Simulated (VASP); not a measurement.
Ag2O: relaxation of the atoms with r2SCAN

Crystal: Ag2O.

```xyz
6
Lattice="4.8199 0.0000 0.0000 0.0000 4.8199 0.0000 0.0000 0.0000 4.8199" Properties=species:S:1:pos:R:3 pbc="T T T"
Ag    1.2050    1.2050    1.2050
Ag    1.2050    3.6150    3.6150
Ag    3.6150    3.6150    1.2050
Ag    3.6150    1.2050    3.6150
O     0.0000    0.0000    0.0000
O     2.4100    2.4100    2.4100
```

- Program: VASP 6.6.1
- Task: relaxation of the atoms
- Functional: r2SCAN
- Potentials or basis: VASP PAW PBE potentials, release 64 (Ag, O)
- Cutoff: 580 eV
- k mesh: 7 × 7 × 7
- Occupations: fermi-dirac, width 0.1 eV
- Spin: no spin polarisation
- Dipole correction: no
- Further INCAR settings: ALGO = Normal; EDIFF = 1e-07; IBRION = 2; EDIFFG = -0.01; NSW = 50

| Item | Value |
| --- | --- |
| Pressure after relaxing | -3.1 GPa |
| Band gap on the k mesh | 0.18 eV |

Final structure:
```cif
data_structure
_symmetry_space_group_name_H-M 'P 1'
_symmetry_Int_Tables_number 1
_cell_length_a 4.8199
_cell_length_b 4.8199
_cell_length_c 4.8199
_cell_angle_alpha 90.000
_cell_angle_beta 90.000
_cell_angle_gamma 90.000
_cell_volume 111.98
loop_
_atom_site_label
_atom_site_type_symbol
_atom_site_fract_x
_atom_site_fract_y
_atom_site_fract_z
_atom_site_occupancy
Ag1 Ag 0.25000 0.25000 0.25000 1
Ag2 Ag 0.25000 0.75000 0.75000 1
Ag3 Ag 0.75000 0.75000 0.25000 1
Ag4 Ag 0.75000 0.25000 0.75000 1
O1 O 0.00000 0.00000 0.00000 1
O2 O 0.50000 0.50000 0.50000 1
```

Levels at points of the mesh, in eV from the valence-band top:
```tsv
k point	band 24	band 25	band 26	band 27	band 28	band 29	band 30	band 31	band 32	band 33
(0.00, 0.00, 0.00)	-2.63	-2.63	0.00	0.00	0.00	0.18	2.57	2.57	7.48	7.48
```

Run time: 61 s on 4 MPI ranks on Intel(R) Xeon(R) 6975P-C (Granite Rapids) (shared host), peak memory 0.3 GiB a rank.

Caveat: the relaxation stopped at its first step, so nothing moved; semilocal functionals underestimate gaps, and a narrow one can read as zero; the PAW data sets were made with another functional, which shifts forces and pressure a little; an odd mesh through Γ misses points on the zone boundary, where band edges can lie.
